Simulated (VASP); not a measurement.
A run of VASP 6.6.1:

The input INCAR:

```
SYSTEM = In3Se2
ALGO = Normal ; EDIFF = 1E-6
ENCUT = 500 ; GGA = PE
GGA_COMPAT = .FALSE. ; ISIF = 2
ISMEAR = 0 ; LASPH = .TRUE.
LCHARG = .FALSE. ; LREAL = .FALSE.
LWAVE = .FALSE. ; NBANDS = 34
NELM = 120 ; PREC = Accurate
SIGMA = 0.2
```

File KPOINTS:

```
k-points
0
G
  4 4 3
  0 0 0
```

POSCAR

```
In3Se2
1.0
    4.8951254243     -0.0000000029      0.0000000000
   -2.4475627096      4.2393029736      0.0000000000
    0.0000000000      0.0000000000      7.0882380141
In Se
3 2
Direct
    0.6666666667      0.3333333333      0.2136819279
    0.6666666667      0.3333333333      0.7863180721
    0.0000000000      0.0000000000      0.5000000000
    0.0000000000      0.0000000000      0.0000000000
    0.3333333333      0.6666666667      0.5000000000
```

Potentials or basis: VASP PAW PBE potentials, release 64 (In_d, Se).

Command:

```bash
$ cat potpaw_PBE.64/In_d/POTCAR potpaw_PBE.64/Se/POTCAR > POTCAR
$ mpirun -np 1 vasp_std > vasp.out
```

Hardware: 1 thread of Intel Xeon 8481C (shared host).

Question: How long does it take, and how much memory?

Answer: It took 49 s on 1 thread of Intel Xeon 8481C, with other jobs on the host, peak memory 0.25 GiB. Counts: scf iterations 14, k points 8.
